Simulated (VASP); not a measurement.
# S (C2/m) in VASP: single point with PBEsol

Aim: the single point of S with PBEsol.

All numbers are computed with VASP 6.6.1; they aren't measurements. Logs are shortened: lines on timing, memory, paths and dates and some standing lists are left out, and cuts for length are marked.

### Step 1. The cell of the first run

The structure is monoclinic, space group C2/m (No. 12). Conventional cell: a = 6.525 Å, b = 3.669 Å, c = 5.104 Å, α = 90.00°, β = 90.90°, γ = 90.00°. Within 3.4 Å of S (site symmetry m) lie 6 S at 2.59 to 2.96 Å. Within 3.5 Å of S (site symmetry 2/m) lie 6 S at 2.64 to 2.82 Å.

### Step 2. Single point, PBEsol (Te replaced by S, lengths x 0.857, strained)

INCAR reads:

```
SYSTEM = S
PREC = Accurate
ENCUT = 520
EDIFF = 1E-6
ISMEAR = 0
SIGMA = 0.1
LREAL = .False.
LASPH = .True.
NELM = 100
ALGO = Normal
ISIF = 2
LWAVE = .False.
LCHARG = .False.
GGA = PS
NBANDS = 16
```

KPOINTS reads:

```
Automatic mesh
0
Gamma
  14 14 8
  0 0 0
```

POSCAR reads:

```
S
1.0
    3.2626389569     -1.8346278787      0.0000000000
    3.2626389569      1.8346278787      0.0000000000
   -0.0805271597      0.0000000000      5.1037562834
S
3
Direct
    0.6905533900      0.6905533900      0.6611905100
    0.3094466100      0.3094466100      0.3388094900
    0.0000000000      0.0000000000      0.0000000000
```

Potentials or basis: VASP PAW PBE potentials, release 64 (S).

Launch:

```bash
cat potpaw_PBE.64/S/POTCAR > POTCAR
mpirun -np 1 vasp_std > vasp.out
```

OUTCAR:

```text
SYSTEM = S
   PREC = Accurate
   ENCUT = 520
   EDIFF = 1E-6
   ISMEAR = 0
   LREAL = .False.
   LASPH = .True.
   NELM = 100
   ISIF = 2
   GGA = PS

 ion  position               nearest neighbor table
   1  0.691  0.691  0.661-   2 2.59   2 2.59   3 2.64
   2  0.309  0.309  0.339-   1 2.59   1 2.59   3 2.64
   3  0.000  0.000  0.000-   1 2.64   2 2.64

  LATTYP: Found a base centered monoclinic cell.
 ALAT       =     6.5252779138
 B/A-ratio  =     0.5623140969
 C/A-ratio  =     0.7822489081
 COS(beta)  =    -0.0157760547

  Lattice vectors:

 A1 = (   3.2626389569,  -1.8346278787,   0.0000000000)
 A2 = (   3.2626389569,   1.8346278787,   0.0000000000)
 A3 = (  -0.0805271597,   0.0000000000,   5.1037562834)

Analysis of symmetry for initial positions (statically):
=====================================================================
 Subroutine PRICEL returns:
 Original cell was already a primitive cell.

 Routine SETGRP: Setting up the symmetry group for a
 base centered monoclinic supercell.

 Subroutine GETGRP returns: Found  4 space group operations
 (whereof  4 operations were pure point group operations)
 out of a pool of  4 trial point group operations.

The static configuration has the point symmetry C_2h.

Analysis of symmetry for dynamics (positions and initial velocities):
=====================================================================
 Subroutine PRICEL returns:
 Original cell was already a primitive cell.

 Routine SETGRP: Setting up the symmetry group for a
 base centered monoclinic supercell.

 Subroutine GETGRP returns: Found  4 space group operations
 (whereof  4 operations were pure point group operations)
 out of a pool of  4 trial point group operations.

The dynamic configuration has the point symmetry C_2h.

 Subroutine INISYM returns: Found  4 space group operations
 (whereof  4 operations are pure point group operations),
 and found     1 'primitive' translations

----------------------------------------------------------------------------------------

                                     Primitive cell

  volume of cell :      61.0994

  direct lattice vectors                    reciprocal lattice vectors
     3.262638957 -1.834627879  0.000000000     0.153250178 -0.272534832  0.002417984
     3.262638957  1.834627879  0.000000000     0.153250178  0.272534832  0.002417984
    -0.080527160  0.000000000  5.103756283     0.000000000  0.000000000  0.195934121
[... 86 lines left out ...]
   EDIFF  = 0.1E-05   stopping-criterion for ELM
   LREAL  =      F    real-space projection
   EDIFFG = 0.1E-04   stopping-criterion for IOM
   NSW    =      0    number of steps for IOM
   IBRION =     -1    ionic relax: 0-MD 1-quasi-New 2-CG
   NFREE  =      0    steps in history (QN), initial steepest desc. (CG)
   ISIF   =      2    stress and relaxation
   ISYM   =      2    0-nonsym 1-usesym 2-fastsym
   POTIM  = 0.5000    time-step for ionic-motion
   TEBEG  =    0.0;   TEEND  =   0.0 temperature during run
   PSTRESS=    0.0 pullay stress
   NELECT =      18.0000    total number of electrons
   NUPDOWN=      -1.0000    fix difference up-down
   EMIN   =  10.00;   EMAX   =-10.00  energy-range for DOS
   EFERMI =   0.00;   METHOD = LEGACY
   ISMEAR =     0;   SIGMA  =   0.10  broadening in eV -4-tet -1-fermi 0-gaus
   EFERMI_NEDOS =   21; number of points for ismear=-14 and -15
   IALGO  =     38    algorithm
   IMIX   =      4    mixing-type and parameters
     AMIX     =   0.40;   BMIX     =  1.00
     AMIX_MAG =   1.60;   BMIX_MAG =  1.00
  volume/ion in A,a.u.               =      20.37       137.44
  Fermi-wavevector in a.u.,A,eV,Ry     =   1.089315  2.058506 16.144761  1.186606
  Thomas-Fermi vector in A             =   2.225515
   LORBIT       =      0    0 simple, 1 ext, 2 COOP (PROOUT), +10 PAW based schemes
   GGA     = PS    functional components
   LHFCALC =     F    Hartree Fock is set to
   AEXX    =    0.0000 exact exchange contribution
   IVDW    =     0    specifies the selected vdW correction
   LEPSILON=     F    determine dielectric tensor
   LRPA    =     F    only Hartree local field effects (RPA)
 non-spin polarized calculation
 Gauss-broadening in eV      SIGMA  =   0.10
  energy-cutoff  :      520.00
  volume of cell :       61.10
 maximum number of plane-waves:      1664
   NGX = 13   NGY = 13   NGZ = 19

 number of electron      17.9999998 magnetization

 Free energy of the ion-electron system (eV)
  ---------------------------------------------------
  ext. energy  EPLUGINS =         0.00000000
  ---------------------------------------------------
  free energy    TOTEN  =       -11.37261496 eV

  energy without entropy =      -11.36937990  energy(sigma->0) =      -11.37099743

 E-fermi :   4.5589     XC(G=0):  -9.9737

 val. band max:        4.5429504144   @ k =  -0.3571   0.2857   0.5000
 cond. band min:       4.5699511735   @ k =  -0.0714   0.0000   0.2500
 fundamental gap:      0.0270007592
 Fermi energy:         4.5588987660

 k-point     1 :       0.0000    0.0000    0.0000
  band No.  band energies     occupation
      1     -10.8273      2.00000
      2      -7.0033      2.00000
      3      -6.8646      2.00000
      4       1.7011      2.00000
      5       1.7231      2.00000
      6       2.1461      2.00000
[... 433 lines left out ...]
      3      -6.8395      2.00000
      4      -0.2653      2.00000
      5      -0.1360      2.00000
      6       1.6628      2.00000
[... 8 lines left out ...]
     15      13.5490      0.00000
     16      14.6363      0.00000

 [... further k-points ...]

------------------------ aborting loop because EDIFF is reached ----------------------------------------

  FORCE on cell =-STRESS in cart. coord.  units (eV):
  Direction    XX          YY          ZZ          XY          YZ          ZX
  --------------------------------------------------------------------------------------
  -------------------------------------------------------------------------------------
  Total       -4.2902311     -4.2930382     -6.0850503      0.0000000      0.0000000     -0.2619312
  in kB     -112.5004707   -112.5740799   -159.5650699      0.0000000      0.0000000     -6.8684830
  external PRESSURE =    -128.2132068 kB  Pullay stress =       0.0000000 kB

 VOLUME and BASIS-vectors are now :
 -----------------------------------------------------------------------------
  energy-cutoff  :      520.00
  volume of cell :       61.10
      direct lattice vectors                 reciprocal lattice vectors
     3.262638957 -1.834627879  0.000000000     0.153250178 -0.272534832  0.002417984
     3.262638957  1.834627879  0.000000000     0.153250178  0.272534832  0.002417984
    -0.080527160  0.000000000  5.103756283     0.000000000  0.000000000  0.195934121

 POSITION                                       TOTAL-FORCE (eV/Angst)
 -----------------------------------------------------------------------------------
      4.45281      0.00000      3.37456         0.566675      0.000000     -0.239541
      1.99194      0.00000      1.72920        -0.566675      0.000000      0.239541
      0.00000      0.00000      0.00000        -0.000000      0.000000      0.000000
 -----------------------------------------------------------------------------------
    total drift:                               -0.000000      0.000000     -0.000000

  FREE ENERGIE OF THE ION-ELECTRON SYSTEM (eV)
  ---------------------------------------------------
  free  energy   TOTEN  =       -11.3726149586 eV

  energy  without entropy=      -11.3693799030  energy(sigma->0) =      -11.37099743
```

OSZICAR:

```text
N       E                     dE             d eps       ncg     rms          rms(c)
DAV:   1     0.665041078075E+02    0.66504E+02   -0.76736E+03 13728   0.955E+02
DAV:   2    -0.770844328358E+01   -0.74213E+02   -0.70564E+02 18616   0.160E+02
DAV:   3    -0.113947954763E+02   -0.36864E+01   -0.36619E+01 17560   0.384E+01
DAV:   4    -0.114301747408E+02   -0.35379E-01   -0.35365E-01 19448   0.454E+00
DAV:   5    -0.114307959085E+02   -0.62117E-03   -0.62114E-03 18696   0.578E-01    0.119E+01
DAV:   6    -0.113875911223E+02    0.43205E-01   -0.15831E-01 18952   0.215E+00    0.721E+00
DAV:   7    -0.114163658709E+02   -0.28775E-01   -0.28283E-01 17768   0.288E+00    0.229E+00
DAV:   8    -0.113723595896E+02    0.44006E-01   -0.11307E-01 17384   0.206E+00    0.292E-01
DAV:   9    -0.113728666743E+02   -0.50708E-03   -0.14547E-02 19680   0.686E-01    0.199E-01
DAV:  10    -0.113726330201E+02    0.23365E-03   -0.11716E-03 18376   0.199E-01    0.901E-02
DAV:  11    -0.113726301214E+02    0.28986E-05   -0.17536E-04 19360   0.803E-02    0.544E-02
DAV:  12    -0.113726152888E+02    0.14833E-04   -0.34714E-05 18432   0.320E-02    0.162E-02
DAV:  13    -0.113726149586E+02    0.33014E-06   -0.38270E-06 19448   0.110E-02
   1 F= -.11372615E+02 E0= -.11370997E+02  d E =-.323506E-02
```

stdout:

```text
POSCAR found type information on POSCAR S
 POSCAR found :  1 types and       3 ions
 scaLAPACK will be used
 -----------------------------------------------------------------------------
|                                                                             |
|                                                                             |
|     You enforced a specific xc type in the INCAR file but a different       |
|     I HOPE YOU KNOW WHAT YOU ARE DOING!                                     |
|                                                                             |
 -----------------------------------------------------------------------------

 LDA part: xc-table for (Slater+PW92), standard interpolation
 POSCAR, INCAR and KPOINTS ok, starting setup
 FFT: planning ... GRIDC
 FFT: planning ... GRID_SOFT
 FFT: planning ... GRID
 WAVECAR not read
 entering main loop
```

It took 2.3 min on 1 thread of Intel Xeon 6975P-C (Granite Rapids), shared host; peak memory 0.39 GiB.

Results:

```yaml
Free_energy: -11.3726 eV
Pressure: -12.8 GPa
Largest_force: 0.615 eV/Å
Band_gap_on_the_k_mesh: zero (bands 9 and 10 overlap by 0.19 eV)
```

Forces on the atoms (eV/Å):
```
S    0.567  0.000 -0.240
S   -0.567  0.000  0.240
S    0.000  0.000  0.000
```

Levels at points of the mesh, in eV from the Fermi level:
```
           k point  band 7  band 8  band 9  band 10  band 11  band 12
(0.00, 0.00, 0.00)   -2.10   -1.68   -1.42     1.02     1.04     1.64
(0.50, 0.00, 0.00)   -3.99   -0.63   -0.60     0.32     0.44     3.23
(0.50, 0.50, 0.00)   -4.16   -0.35   -0.06     0.08     0.27     3.31
(0.00, 0.00, 0.50)   -1.22   -0.76   -0.29    -0.09    -0.08     0.31
(0.50, 0.00, 0.50)   -2.85   -2.69   -0.20     0.32     1.96     2.54
(0.50, 0.50, 0.50)   -3.32   -2.61   -0.09     0.36     2.19     2.42
```

Caveat: the cell differs from its parent crystal (Te replaced by S, lengths x 0.857, strained); the cell stands under tension; the PAW data sets were made with another functional, which shifts forces and pressure a little.

The gap in the log of VASP goes by the Fermi energy; the results here count the filled bands.